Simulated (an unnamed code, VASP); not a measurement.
# Two plane-wave programs on Ru2Rh

```xyz
3
Lattice="2.6859 0.0000 0.0000 0.0000 2.6859 0.0000 0.0000 0.0000 6.1563" Properties=species:S:1:pos:R:3 pbc="T T T"
Ru    1.3430    1.3430    1.9466
Ru    1.3430    1.3430    4.2097
Rh    0.0000    0.0000    0.0000
```

Alike in both runs: functional PBE; k mesh 16 × 16 × 8; no spin polarisation; Hubbard terms Rh d U = 5.0 eV.

The unnamed code relaxed the structure, and its values are those at the end. VASP's run is a single point on that final structure, the one shown.

```csv
,VASP,unnamed code
version,VASP 6.6.1,unnamed code
potentials or method,"VASP PAW PBE potentials, release 64 (Ru_pv, Rh_pv)","scalar-relativistic, plane waves, PAW"
plane-wave cutoff (eV),500,420
occupations,"fermi-dirac, width 0.1 eV","fermi-dirac, width 0.001 eV"
valence electrons in the cell,43,49
```

|  | VASP | unnamed code | unnamed code less VASP |
| --- | --- | --- | --- |
| gap on the k mesh at the Fermi level (eV) | none | none | - |
| pressure (GPa) | -2.7 | 0.0 | +2.74 |
| rms of the force components (eV/Å) | 0.252 | 0.000 | -0.2524 |

The programs project onto different local orbitals, so the same U acts differently, and such runs can settle in different states. A gap of «none» marks a metal or a gap that the smearing closes. VASP's potentials hold 43 valence electrons a cell and the unnamed code's 49, so a difference there can come from the potentials and not from the codes. The unnamed code's warnings: filled band counts differ across k points.

How long it took:

|  | unnamed code | VASP |
| --- | --- | --- |
| wall time | 278 s | not given |
| run on | 1 thread | 1 core |
| processor | AMD EPYC (Zen 3) | Intel Xeon |
| launch command | `dft run input.yaml --threads 1 --pin off --max-ram 2560MiB --backend cpu --events-out ev --progress --plain --runs-dir out` | `mpirun -np 1 vasp_std > vasp.out` |

Each time is that of a single run on a shared host, so it is rough. The unnamed code's time covers its whole relaxation, of 7 steps. The unnamed code was a development build. These times show the scale of the cost.
